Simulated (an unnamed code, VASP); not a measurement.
**Two plane-wave programs on CdPtC2N2**

```xyz
6
Lattice="5.6712 -2.2506 -0.0280 5.6712 2.2506 -0.0280 -1.7980 0.0000 4.1992" Properties=species:S:1:pos:R:3 pbc="T T T"
Cd    0.0000    0.0000    0.0000
Pt    4.7723    0.0000    2.0716
C     1.9389    0.0000    0.8403
C     7.6056    0.0000    3.3030
N     3.0070    0.0000    1.3061
N     6.5375    0.0000    2.8372
```

Alike in both runs: functional PBE; k mesh 8 × 8 × 8; occupations gaussian, width 0.02 eV; no spin polarisation.

The unnamed code relaxed the structure, and its values are those at the end. VASP's run is a single point on that final structure, the one shown.

```csv
,VASP,unnamed code
version,VASP 6.6.1,unnamed code
potentials or method,"VASP PAW PBE potentials, release 64 (Cd, Pt, C, N)","scalar-relativistic, plane waves, PAW"
plane-wave cutoff (eV),520,420
valence electrons in the cell,40,56
```

|  | VASP | unnamed code | unnamed code less VASP |
| --- | --- | --- | --- |
| gap on the k mesh at the Fermi level (eV) | 0.80 | 0.79 | -0.010 |
| least direct gap on the mesh (eV) | 0.84 | 0.83 | -0.011 |
| pressure (GPa) | 0.6 | 0.0 | -0.57 |
| rms of the force components (eV/Å) | 0.155 | 0.002 | -0.1525 |

One of these differences is far larger than is usual between the two programs; its cause wasn't traced. VASP's potentials hold 40 valence electrons a cell and the unnamed code's 56, so a difference there can come from the potentials and not from the codes.

Spin-orbit coupling is off throughout. Noted on VASP's run: the standard files for N, O and F lose accuracy on very short bonds.

Time and hardware:

|  | unnamed code | VASP |
| --- | --- | --- |
| wall time | 40 s | not given |
| run on | 1 thread | 1 core |
| processor | Intel Xeon Platinum 8488C (Sapphire Rapids) | Intel Xeon Platinum 8259CL (Skylake/Cascade Lake) |
| launch command | `dft run input.yaml --threads 1 --pin off --max-ram 2560MiB --backend cpu --events-out ev --progress --plain --runs-dir out` | `mpirun -np 1 vasp_std > vasp.out` |

Each time is that of a single run on a shared host, so it is rough. The unnamed code's time covers its whole relaxation, of 2 steps. The unnamed code was a development build. These times show the scale of the cost.
